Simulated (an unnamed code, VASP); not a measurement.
# Ni in VASP and in the unnamed code

```
Ni
1.0
     2.48351    0.00000    0.00000
    -1.24176    2.15078    0.00000
     0.00000    0.00000    4.08969
Ni
2
Direct
  0.33333 0.66667 0.75000
  0.66667 0.33333 0.25000
```

Alike in both runs: task single point; functional PBE; k mesh 20 × 20 × 10; occupations gaussian, width 0.05 eV; collinear spin.

|  | VASP | unnamed code |
| --- | --- | --- |
| version | VASP 6.6.1 | unnamed code |
| potentials or method | VASP PAW PBE potentials, release 64 (Ni) | scalar-relativistic, plane waves, PAW |
| plane-wave cutoff (eV) | 520 | 420 |
| valence electrons in the cell | 20 | 36 |

VASP gave:

- pressure (GPa): -0.1
- net moment per atom (μB): 0.63
- size of the moment on the site where the two differ most (μB): 0.65

**Question.** Which values does the unnamed code return?

**Answer.** Pressure (GPa): -0.1; net moment per atom (μB): 0.64; size of the moment on the site where the two differ most (μB): 0.68.

Site moments also hang on the region over which each program counts them. With one functional, cell and mesh, what is left measures potentials, basis and numerics. VASP's potentials hold 20 valence electrons a cell and the unnamed code's 36, so a difference there can come from the potentials and not from the codes. The unnamed code's warnings: stability check not made.
